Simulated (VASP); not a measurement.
The system is AlIn3N4.

```
Al In N
1.0
     3.53693    0.00000    0.00000
    -1.76846    3.06307    0.00000
     0.00000    0.00000   10.72888
Al In N
1 3 4
Direct
  0.70978 0.35468 0.20342
  0.66265 0.31053 0.69765
  0.29283 0.64889 0.43308
  0.31416 0.71138 0.94676
  0.33734 0.70921 0.15604
  0.37482 0.71183 0.63764
  0.63587 0.30493 0.36608
  0.66609 0.39849 0.90295
```

Program: VASP 6.6.1. Alike in all runs: task single point; potentials or basis VASP PAW PBE potentials, release 64 (Al, In_d, N); no spin polarisation; cell as given; cutoff (eV) 520; smearing fermi-dirac 0.05 eV.

Question: Order these runs on this cell by their band gap on the k mesh, lowest first.
A. level PBEsol; k mesh 1 × 1 × 1, shifted
B. level PBEsol; k mesh 1 × 1 × 2
C. level PBEsol+D4; k mesh 4 × 4 × 1

Answer: B (0.06 eV), C (0.25 eV), A (3.56 eV).

Caveats: all runs use coarse meshes; spin-orbit coupling is left out, which moves the levels of the heavy elements; semilocal functionals underestimate gaps, and a narrow one can read as zero (at least some runs); the smearing spreads over this small gap (at least some runs); a shifted mesh leaves out Γ, where band edges can lie (at least some runs).

A k mesh can miss the band edges, odd and even meshes differently.

Wall time of the runs with 8 atoms in the input: PBEsol single point (2 runs), 40 to 53 s each; PBEsol+D4 single point, 1.9 min. They ran on one MPI rank of Intel Xeon 8259CL. Launch command: `mpirun -np 1 vasp_std > vasp.out`. The times give a sense of scale, and aren't a controlled comparison. The hosts were shared with other jobs.
